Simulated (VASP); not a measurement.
Wanted: the native input for a VASP 6.6.1 run.

```
Task                   : single point
Functional             : PBE
Potentials or basis    : VASP PAW PBE potentials, release 64 (Ru_pv)
Cutoff                 : 520 eV
k mesh                 : 18 × 18 × 10
Occupations            : gaussian, width 0.15 eV
Spin                   : no spin polarisation
Dipole correction      : no
Further INCAR settings : ALGO = Fast; EDIFF = 1e-07; NBANDS = 21
```

The structure of Ru lies in POSCAR:

```
Ru
1.0
    2.5294000000      0.0000000000      0.0000000000
   -1.2647000000      2.1905246563      0.0000000000
    0.0000000000      0.0000000000      3.7811000000
Ru
2
Direct
    0.3333333333      0.6666666667      0.2500000000
    0.6666666667      0.3333333333      0.7500000000
```

These files were run (other wordings do the same):

INCAR

```
PREC = Accurate
ENCUT = 520
EDIFF = 1E-7
ISMEAR = 0
SIGMA = 0.15
LREAL = False
LASPH = True
NELM = 60
ALGO = Fast
ISIF = 2
LWAVE = False
LCHARG = False
GGA = PE
NBANDS = 21
```

KPOINTS

```
regular mesh
0
Gamma
  18 18 10
```

Potentials or basis: VASP PAW PBE potentials, release 64 (Ru_pv).

Command:

```bash
$ cat potpaw_PBE.64/Ru_pv/POTCAR > POTCAR
$ mpirun -np 1 vasp_std > vasp.out
```

It gave:

```
Pressure               : 167.9 GPa
Band gap on the k mesh : zero (bands 14 and 15 overlap by 4.79 eV)
```

Caveat: the stress differs along the axes, from 146 to 212 GPa.

It took 45 s on 1 thread of Intel(R) Xeon(R) 6975P-C (Granite Rapids), with other jobs on the host, peak memory 0.19 GiB.
